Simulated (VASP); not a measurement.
Runs of VASP 6.6.1 on CmAs. The structure is that of space group Pm-3m (No. 221), or close to it. The cells are those of the table. 

```tsv
cell	gap on the mesh (eV)	pressure (GPa)	moment (μB)
a = 3.659 Å, 2 atoms	none	-3.0	6.99
a = 3.679 Å, 2 atoms	none	-3.9	6.99
a = 3.694 Å, 2 atoms	none	(a)	6.99
a = 3.650 Å, 2 atoms	none	-2.6	6.99
```

Alike in all rows: task single point; level PBE; potentials or basis VASP PAW PBE potentials, release 64 (Cm, As); spin collinear; k mesh 10 × 10 × 10; cutoff (eV) 520; smearing gaussian 0.05 eV.

Problem. Estimate the missing entries.

Solution. (a) -4.7.

Caveats: the magnetic or orbital state may not be the lowest; spin-orbit coupling is left out, which moves the levels of the heavy elements; the cell stands under tension (at least some runs).

A k mesh can miss the band edges, and the runs leave out spin-orbit coupling on As, Cm.

A gap of «none» marks levels without a gap at the run's occupations.

Time and hardware: 4 timed runs behind this (PBE single point; inputs of 2 atoms) took 78 s to 1.7 min of wall time each, on one MPI rank of Intel Xeon 6975P-C (Granite Rapids). Launch command: `mpirun -np 1 vasp_std > vasp.out`. The hosts were shared, so the times are rough.
